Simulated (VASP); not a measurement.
# KMgF3 (Pm-3m) in VASP: notebook

KMgF3 is run at these levels: r2SCAN; tasks: relaxation of the atoms.

All numbers are computed with VASP 6.6.1; they aren't measurements. Logs are shortened: lines on timing, memory, paths and dates and some standing lists are left out, and cuts for length are marked.

## 1. The cell of the first run

It takes space group Pm-3m (No. 221, cubic). Conventional cell: a = 3.957 Å, b = 3.957 Å, c = 3.957 Å, α = 90.00°, β = 90.00°, γ = 90.00°. K (site symmetry m-3m) has 12 F at 2.80 Å and 8 Mg at 3.43 Å within 3.7 Å. Within 2.6 Å of Mg (site symmetry m-3m) lie 6 F at 1.98 Å. Within 2.6 Å of F (site symmetry 4/mmm) lie 2 Mg at 1.98 Å.

## 2. Relaxation of the atoms, r2SCAN

POSCAR

```
KMgF3
1.0
    3.9569320300      0.0000000000      0.0000000000
    0.0000000000      3.9569320300      0.0000000000
    0.0000000000      0.0000000000      3.9569320300
K Mg F
1 1 3
Direct
    0.5000000000      0.5000000000      0.5000000000
    0.0000000000      0.0000000000      0.0000000000
    0.5000000000      0.0000000000      0.0000000000
    0.0000000000      0.5000000000      0.0000000000
    0.0000000000      0.0000000000      0.5000000000
```

INCAR.step1

```
PREC = Accurate
ENCUT = 520
ISMEAR = -1
SIGMA = 0.02
LREAL = False
LASPH = True
NELM = 80
GGA = PE
ALGO = Normal
EDIFF = 1E-4
LWAVE = True
LCHARG = False
```

INCAR.step2

```
PREC = Accurate
ENCUT = 520
EDIFF = 1E-6
ISMEAR = -1
SIGMA = 0.02
LREAL = False
LASPH = True
NELM = 80
ALGO = Normal
ISIF = 2
LWAVE = False
LCHARG = False
METAGGA = R2SCAN
LMIXTAU = True
IBRION = 2
NSW = 50
EDIFFG = -0.01
ISTART = 1
```

KPOINTS

```
regular mesh
0
Gamma
  8 8 8
```

Potentials or basis: VASP PAW PBE potentials, release 64 (K_sv, Mg, F).

On the command line:

```bash
> cat potpaw_PBE.64/K_sv/POTCAR potpaw_PBE.64/Mg/POTCAR potpaw_PBE.64/F/POTCAR > POTCAR
> cp INCAR.step1 INCAR
> mpirun -np 1 vasp_std > vasp.out
> cp INCAR.step2 INCAR
> mpirun -np 1 vasp_std > vasp.out
```

OUTCAR:

```text
PREC = Accurate
   ENCUT = 520
   EDIFF = 1E-6
   ISMEAR = -1
   LREAL = False
   LASPH = True
   NELM = 80
   ISIF = 2
   METAGGA = R2SCAN
   IBRION = 2
   NSW = 50
   EDIFFG = -0.01
   ISTART = 1

 ion  position               nearest neighbor table
   1  0.500  0.500  0.500-   3 2.80   4 2.80   5 2.80   3 2.80   4 2.80   3 2.80   5 2.80   3 2.80
                             4 2.80   5 2.80   4 2.80   5 2.80   2 3.43   2 3.43   2 3.43   2 3.43
   2  0.000  0.000  0.000-   3 1.98   4 1.98   5 1.98   5 1.98   4 1.98   3 1.98   1 3.43   1 3.43
                             1 3.43   1 3.43   1 3.43   1 3.43   1 3.43   1 3.43
   3  0.500  0.000  0.000-   2 1.98   2 1.98   1 2.80   1 2.80   1 2.80   1 2.80
   4  0.000  0.500  0.000-   2 1.98   2 1.98   1 2.80   1 2.80   1 2.80   1 2.80
   5  0.000  0.000  0.500-   2 1.98   2 1.98   1 2.80   1 2.80   1 2.80   1 2.80

  LATTYP: Found a simple cubic cell.
 ALAT       =     3.9569320300

  Lattice vectors:

 A1 = (   3.9569320300,   0.0000000000,   0.0000000000)
 A2 = (   0.0000000000,   3.9569320300,   0.0000000000)
 A3 = (   0.0000000000,   0.0000000000,   3.9569320300)

Analysis of symmetry for initial positions (statically):
=====================================================================
 Subroutine PRICEL returns:
 Original cell was already a primitive cell.

 Routine SETGRP: Setting up the symmetry group for a
 simple cubic supercell.

 Subroutine GETGRP returns: Found 48 space group operations
 (whereof 48 operations were pure point group operations)
 out of a pool of 48 trial point group operations.

The static configuration has the point symmetry O_h .

Analysis of symmetry for dynamics (positions and initial velocities):
=====================================================================
 Subroutine PRICEL returns:
 Original cell was already a primitive cell.

 Routine SETGRP: Setting up the symmetry group for a
 simple cubic supercell.

 Subroutine GETGRP returns: Found 48 space group operations
 (whereof 48 operations were pure point group operations)
 out of a pool of 48 trial point group operations.

The dynamic configuration has the point symmetry O_h .

 Subroutine INISYM returns: Found 48 space group operations
 (whereof 48 operations are pure point group operations),
 and found     1 'primitive' translations

----------------------------------------------------------------------------------------

                                     Primitive cell

  volume of cell :      61.9549

  direct lattice vectors                    reciprocal lattice vectors
     3.956932030  0.000000000  0.000000000     0.252721046  0.000000000  0.000000000
     0.000000000  3.956932030  0.000000000     0.000000000  0.252721046  0.000000000
     0.000000000  0.000000000  3.956932030     0.000000000  0.000000000  0.252721046

  length of vectors
     3.956932030  3.956932030  3.956932030     0.252721046  0.252721046  0.252721046

  position of ions in fractional coordinates (direct lattice)
     0.500000000  0.500000000  0.500000000
     0.000000000  0.000000000  0.000000000
     0.500000000  0.000000000  0.000000000
     0.000000000  0.500000000  0.000000000
     0.000000000  0.000000000  0.500000000

  ion indices of the primitive-cell ions
   primitive index   ion index
                 1           1
                 2           2
                 3           3
                 4           4
                 5           5

----------------------------------------------------------------------------------------

 KPOINTS: regular mesh

Automatic generation of k-mesh.
 Grid dimensions read from file:
 generate k-points for:    8    8    8

 Generating k-lattice:

  Cartesian coordinates                     Fractional coordinates (reciprocal lattice)
     0.031590131  0.000000000  0.000000000     0.125000000  0.000000000  0.000000000
     0.000000000  0.031590131  0.000000000     0.000000000  0.125000000  0.000000000
     0.000000000  0.000000000  0.031590131     0.000000000  0.000000000  0.125000000

  Length of vectors
     0.031590131  0.031590131  0.031590131

  Shift w.r.t. Gamma in fractional coordinates (k-lattice)
     0.000000000  0.000000000  0.000000000

 Subroutine IBZKPT returns following result:
 ===========================================

 Found     35 irreducible k-points:

 Following reciprocal coordinates:
            Coordinates               Weight
  0.000000  0.000000  0.000000      1.000000
  0.125000  0.000000  0.000000      6.000000
  0.250000  0.000000  0.000000      6.000000
  0.375000  0.000000  0.000000      6.000000
  0.500000  0.000000  0.000000      3.000000
  0.125000  0.125000  0.000000     12.000000
[... 16 lines left out ...]
  0.375000  0.375000  0.125000     24.000000
  0.500000  0.375000  0.125000     24.000000
 [... further k-points ...]
   k-points           NKPTS =     35   k-points in BZ     NKDIM =     35   number of bands    NBANDS=     20
   number of dos      NEDOS =    301   number of ions     NIONS =      5
   total plane-waves  NPLWV =  27000
   dimension x,y,z NGX =    30 NGY =   30 NGZ =   30
   dimension x,y,z NGXF=    60 NGYF=   60 NGZF=   60
   ions per type =               1   1   3
   NGX,Y,Z   is equivalent  to a cutoff of  12.60, 12.60, 12.60 a.u.
   NGXF,Y,Z  is equivalent  to a cutoff of  25.21, 25.21, 25.21 a.u.
 SYSTEM =  unknown system
   PREC   = accura    normal or accurate (medium, high low for compatibility)
   ISTART =      1    job   : 0-new  1-cont  2-samecut
   ICHARG =      0    charge: 1-file 2-atom 10-const
   ISPIN  =      1    spin polarized calculation?
   LNONCOLLINEAR =      F non collinear calculations
   LSORBIT =      F    spin-orbit coupling
   LASPH  =      T    aspherical Exc in radial PAW
   ENCUT  =  520.0 eV  38.22 Ry    6.18 a.u.   7.36  7.36  7.36*2*pi/ulx,y,z
   NELM   =     80;   NELMIN=  2; NELMDL=  0     # of ELM steps
   EDIFF  = 0.1E-05   stopping-criterion for ELM
   LREAL  =      F    real-space projection
   EDIFFG = -.1E-01   stopping-criterion for IOM
   NSW    =     50    number of steps for IOM
   IBRION =      2    ionic relax: 0-MD 1-quasi-New 2-CG
   NFREE  =      1    steps in history (QN), initial steepest desc. (CG)
   ISIF   =      2    stress and relaxation
   ISYM   =      2    0-nonsym 1-usesym 2-fastsym
   POTIM  = 0.5000    time-step for ionic-motion
   TEBEG  =    0.0;   TEEND  =   0.0 temperature during run
   PSTRESS=    0.0 pullay stress
   NELECT =      32.0000    total number of electrons
   NUPDOWN=      -1.0000    fix difference up-down
   EMIN   =  10.00;   EMAX   =-10.00  energy-range for DOS
   EFERMI =   0.00;   METHOD = LEGACY
   ISMEAR =    -1;   SIGMA  =   0.02  broadening in eV -4-tet -1-fermi 0-gaus
   EFERMI_NEDOS =   21; number of points for ismear=-14 and -15
   IALGO  =     38    algorithm
   IMIX   =      4    mixing-type and parameters
     AMIX     =   0.40;   BMIX     =  1.00
     AMIX_MAG =   1.60;   BMIX_MAG =  1.00
  volume/ion in A,a.u.               =      12.39        83.62
  Fermi-wavevector in a.u.,A,eV,Ry     =   1.313509  2.482171 23.474195  1.725305
  Thomas-Fermi vector in A             =   2.443826
   LORBIT       =      0    0 simple, 1 ext, 2 COOP (PROOUT), +10 PAW based schemes
   METAGGA = R2SCAN    functional components
   LHFCALC =     F    Hartree Fock is set to
   AEXX    =    0.0000 exact exchange contribution
   IVDW    =     0    specifies the selected vdW correction
   LEPSILON=     F    determine dielectric tensor
   LRPA    =     F    only Hartree local field effects (RPA)
 conjugate gradient relaxation of ions
 non-spin polarized calculation
  energy-cutoff  :      520.00
  volume of cell :       61.95
 maximum number of plane-waves:      1743
 NGX is ok and might be reduce to    30

 number of electron      31.9999962 magnetization

 Free energy of the ion-electron system (eV)
  ---------------------------------------------------
  ext. energy  EPLUGINS =         0.00000000
  ---------------------------------------------------
  free energy    TOTEN  =       -37.41247208 eV

  energy without entropy =      -37.41247208  energy(sigma->0) =      -37.41247208

 E-fermi :  -1.5624     XC(G=0): -10.3225

 val. band max:       -2.1063626155   @ k =   0.5000   0.5000   0.5000
 cond. band min:       6.3167587317   @ k =   0.0000   0.0000   0.0000
 fundamental gap:      8.4231213472
 Fermi energy:        -1.5624107914

 k-point     1 :       0.0000    0.0000    0.0000
  band No.  band energies     occupation
      1     -28.6621      2.00000
      2     -23.4053      2.00000
      3     -22.7468      2.00000
      4     -22.7468      2.00000
      5     -11.3919      2.00000
      6     -11.3919      2.00000
[... 12 lines left out ...]
     19       8.7634      0.00000
     20      11.1200      0.00000

 k-point     2 :       0.1250    0.0000    0.0000
  band No.  band energies     occupation
      1     -28.6573      2.00000
      2     -23.3879      2.00000
      3     -22.7674      2.00000
      4     -22.7447      2.00000
      5     -11.3889      2.00000
      6     -11.3832      2.00000
[... 12 lines left out ...]
     19       8.9496      0.00000
     20      11.2099      0.00000

 k-point     3 :       0.2500    0.0000    0.0000
  band No.  band energies     occupation
      1     -28.6457      2.00000
      2     -23.3418      2.00000
      3     -22.8245      2.00000
      4     -22.7417      2.00000
      5     -11.3818      2.00000
      6     -11.3619      2.00000
[... 12 lines left out ...]
     19       9.4111      0.00000
     20      11.3954      0.00000

 k-point     4 :       0.3750    0.0000    0.0000
  band No.  band energies     occupation
      1     -28.6340      2.00000
      2     -23.2840      2.00000
      3     -22.8930      2.00000
      4     -22.7387      2.00000
      5     -11.3748      2.00000
      6     -11.3405      2.00000
[... 429 lines left out ...]
 k-point    23 :       0.3750    0.3750    0.1250
  band No.  band energies     occupation
      1     -28.6108      2.00000
      2     -23.1094      2.00000
      3     -22.9188      2.00000
      4     -22.8551      2.00000
      5     -11.4703      2.00000
      6     -11.4420      2.00000
[... 12 lines left out ...]
     19      10.7923      0.00000
     20      11.1108      0.00000

 k-point    24 :       0.5000    0.3750    0.1250
  band No.  band energies     occupation
      1     -28.6074      2.00000
      2     -23.0595      2.00000
      3     -22.9453      2.00000
      4     -22.8740      2.00000
      5     -11.4722      2.00000
      6     -11.4668      2.00000
[... 12 lines left out ...]
     19      10.9120      0.00000
     20      10.9799      0.00000

 [... further k-points ...]

------------------------ aborting loop because EDIFF is reached ----------------------------------------

  FORCE on cell =-STRESS in cart. coord.  units (eV):
  Direction    XX          YY          ZZ          XY          YZ          ZX
  --------------------------------------------------------------------------------------
  -------------------------------------------------------------------------------------
  Total        0.3304056      0.3304056      0.3304056     -0.0000000     -0.0000000      0.0000000
  in kB        8.5444118      8.5444118      8.5444118     -0.0000000     -0.0000000      0.0000000
  external PRESSURE =       8.5444118 kB  Pullay stress =       0.0000000 kB

 VOLUME and BASIS-vectors are now :
 -----------------------------------------------------------------------------
  energy-cutoff  :      520.00
  volume of cell :       61.95
      direct lattice vectors                 reciprocal lattice vectors
     3.956932030  0.000000000  0.000000000     0.252721046  0.000000000  0.000000000
     0.000000000  3.956932030  0.000000000     0.000000000  0.252721046  0.000000000
     0.000000000  0.000000000  3.956932030     0.000000000  0.000000000  0.252721046

 POSITION                                       TOTAL-FORCE (eV/Angst)
 -----------------------------------------------------------------------------------
      1.97847      1.97847      1.97847         0.000000      0.000000      0.000000
      0.00000      0.00000      0.00000         0.000000      0.000000      0.000000
      1.97847      0.00000      0.00000         0.000000      0.000000      0.000000
      0.00000      1.97847      0.00000         0.000000      0.000000      0.000000
      0.00000      0.00000      1.97847         0.000000      0.000000      0.000000
 -----------------------------------------------------------------------------------
    total drift:                                0.000000     -0.000000      0.000000

  FREE ENERGIE OF THE ION-ELECTRON SYSTEM (eV)
  ---------------------------------------------------
  free  energy   TOTEN  =       -37.4124720831 eV

  energy  without entropy=      -37.4124720831  energy(sigma->0) =      -37.41247208

 reached required accuracy - stopping structural energy minimisation
```

Wall time 4.5 min (1 thread of Intel Xeon 8259CL, shared host); peak memory 0.2 GiB.

What came out:

| Quantity | Value |
| --- | --- |
| Free energy | -37.4125 eV |
| Pressure after relaxing | 0.9 GPa |
| Band gap on the k mesh | 8.42 eV (least direct gap 8.74 eV) |

Final structure:
```
CELL_PARAMETERS angstrom
3.95693 0.00000 0.00000
0.00000 3.95693 0.00000
0.00000 0.00000 3.95693
ATOMIC_POSITIONS crystal
K 0.50000 0.50000 0.50000
Mg 0.00000 0.00000 0.00000
F 0.50000 0.00000 0.00000
F 0.00000 0.50000 0.00000
F 0.00000 0.00000 0.50000
```

Levels at points of the mesh, in eV from the valence-band top:
| k point | band 14 | band 15 | band 16 | band 17 | band 18 | band 19 |
| --- | --- | --- | --- | --- | --- | --- |
| (0.00, 0.00, 0.00) | -0.32 | -0.32 | -0.32 | 8.42 | 10.87 | 10.87 |
| (0.50, 0.00, 0.00) | -0.89 | -0.54 | -0.54 | 11.15 | 11.71 | 11.96 |
| (0.50, 0.50, 0.00) | -0.91 | -0.91 | -0.02 | 12.01 | 12.66 | 13.88 |
| (0.50, 0.50, 0.50) | 0.00 | 0.00 | 0.00 | 11.46 | 11.46 | 11.46 |

Caveat: the relaxation stopped at its first step, so nothing moved; the PAW data sets were made with another functional, which shifts forces and pressure a little.

## 3. Relaxation of the atoms, r2SCAN

This run uses another cell than the first one, of 12.14 Å³/atom.

POSCAR: that of step 2 with these lines changed.

```diff
@@ -2,5 +2,5 @@
 1.0
-    3.9569320300      0.0000000000      0.0000000000
-    0.0000000000      3.9569320300      0.0000000000
-    0.0000000000      0.0000000000      3.9569320300
+    3.9298289100      0.0000000000      0.0000000000
+    0.0000000000      3.9298289100      0.0000000000
+    0.0000000000      0.0000000000      3.9298289100
 K Mg F
```

INCAR.step1

```
SYSTEM = KMgF3
PREC = Accurate ; ENCUT = 520
ISMEAR = -1 ; SIGMA = 0.02
LREAL = .False. ; LASPH = .True.
NELM = 100 ; GGA = PE
ALGO = Normal ; EDIFF = 1E-4
LWAVE = .True. ; LCHARG = .False.
```

INCAR.step2

```
SYSTEM = KMgF3
PREC = Accurate ; ENCUT = 520
EDIFF = 1E-6 ; ISMEAR = -1
SIGMA = 0.02 ; LREAL = .False.
LASPH = .True. ; NELM = 100
ALGO = Normal ; ISIF = 2
LWAVE = .False. ; LCHARG = .False.
METAGGA = R2SCAN ; LMIXTAU = .True.
IBRION = 2 ; NSW = 50
EDIFFG = -0.01 ; ISTART = 1
```

KPOINTS

```
regular mesh
0
Gamma
  8 8 8
  0 0 0
```

Potentials or basis: VASP PAW PBE potentials, release 64 (K_sv, Mg, F).

On the command line:

```bash
> cat potpaw_PBE.64/K_sv/POTCAR potpaw_PBE.64/Mg/POTCAR potpaw_PBE.64/F/POTCAR > POTCAR
> cp INCAR.step1 INCAR
> mpirun -np 1 vasp_std > vasp.out
> cp INCAR.step2 INCAR
> mpirun -np 1 vasp_std > vasp.out
```

Wall time 2.1 min (1 thread of Intel Xeon (Emerald Rapids), shared host); peak memory 0.2 GiB.

Results (log left out):

```yaml
Free_energy: -37.3959 eV
Pressure_after_relaxing: 2.7 GPa
Band_gap_on_the_k_mesh: 8.59 eV (least direct gap 8.91 eV)
```

Final structure:
```yaml
crystal:
  lattice:
    - [3.92983, 0.00000, 0.00000]
    - [0.00000, 3.92983, 0.00000]
    - [0.00000, 0.00000, 3.92983]
  atoms:
    - { symbol: K, position: [0.50000, 0.50000, 0.50000] }
    - { symbol: Mg, position: [0.00000, 0.00000, 0.00000] }
    - { symbol: F, position: [0.50000, 0.00000, 0.00000] }
    - { symbol: F, position: [0.00000, 0.50000, 0.00000] }
    - { symbol: F, position: [0.00000, 0.00000, 0.50000] }
```

Levels at points of the mesh, in eV from the valence-band top:
```csv
k point,band 13,band 14,band 15,band 16,band 17,band 18,band 19,band 20
"(0.00, 0.00, 0.00)",-0.68,-0.32,-0.32,-0.32,8.59,10.90,10.90,13.28
"(0.50, 0.00, 0.00)",-0.91,-0.91,-0.56,-0.56,11.29,11.93,12.01,13.91
"(0.50, 0.50, 0.00)",-1.11,-0.93,-0.93,-0.02,12.13,12.76,13.99,14.10
"(0.50, 0.50, 0.50)",-1.16,0.00,0.00,0.00,11.55,11.55,11.55,15.20
```

Caveat: the relaxation stopped at its first step, so nothing moved; the PAW data sets were made with another functional, which shifts forces and pressure a little.
